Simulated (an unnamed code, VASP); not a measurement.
## BaZrO3 in VASP and in the unnamed code

INCAR

```
PREC = Accurate
ENCUT = 600
EDIFF = 1E-6
ISMEAR = 0
SIGMA = 0.1
LREAL = False
LASPH = True
NELM = 120
ALGO = Normal
ISIF = 2
LWAVE = False
LCHARG = False
GGA = PE
NBANDS = 28
GGA_COMPAT = False
```

The input KPOINTS:

```
Automatic mesh
0
Gamma
  4 4 4
```

File POSCAR:

```
BaZrO3
1.0
    4.2272125848      0.0000000000      0.0000000000
    0.0000000000      4.2272125848      0.0000000000
    0.0000000000      0.0000000000      4.2272125848
Ba O Zr
1 3 1
Direct
    0.0000000000      0.0000000000      0.0000000000
    0.5000000000      0.5000000000      0.0000000000
    0.0000000000      0.5000000000      0.5000000000
    0.5000000000      0.0000000000      0.5000000000
    0.5000000000      0.5000000000      0.5000000000
```

Input for the unnamed code:

```yaml
crystal:
  lattice:
    - [4.2272125848, 0.0, 0.0]
    - [0.0, 4.2272125848, 0.0]
    - [0.0, 0.0, 4.2272125848]
  atoms:
    - { symbol: Ba, position: [0.0, 0.0, 0.0] }
    - { symbol: O, position: [0.5, 0.5, 0.0] }
    - { symbol: Zr, position: [0.5, 0.5, 0.5] }
    - { symbol: O, position: [0.0, 0.5, 0.5] }
    - { symbol: O, position: [0.5, 0.0, 0.5] }
basis:
  ecutwfc: 420
kpoints:
  mp_grid: { grid: [4, 4, 4] }
hamiltonian:
  xc: pbe
  pseudopotentials: { kind: paw, paw: { folder: soft_1 } }
scf:
  occupations: { method: gaussian, width: 0.1 }
output:
  forces: true
  stress: true
  eigenvalues: true
```

Alike in both runs: task single point; functional PBE; k mesh 4 × 4 × 4; occupations gaussian, width 0.1 eV; no spin polarisation.

|  | VASP | unnamed code |
| --- | --- | --- |
| version | VASP 6.6.1 | unnamed code |
| potentials or method | VASP PAW PBE potentials, release 64 (Ba_sv, O, Zr_sv) | scalar-relativistic, plane waves, PAW |
| plane-wave cutoff (eV) | 600 | 420 |
| valence electrons in the cell | 40 | 40 |

```tsv
	VASP	unnamed code	unnamed code less VASP
gap on the k mesh at the Fermi level (eV)	3.13	3.18	+0.053
least direct gap on the mesh (eV)	3.38	3.40	+0.022
pressure (GPa)	0.8	0.0	-0.79
```

Neither program's run includes spin-orbit coupling.

Cost of the runs:

- unnamed code: 0.56 s of wall time on 8 threads of an Intel Xeon Platinum 8259CL (Skylake/Cascade Lake), started by `dft run input.yaml --threads 8 --pin off --max-ram 22528MiB --backend cpu --events-out ev --progress --plain --runs-dir out`.

Each time is that of a single run on a shared host, so it is rough. A time includes anything else that the run computed. The unnamed code was a development build.
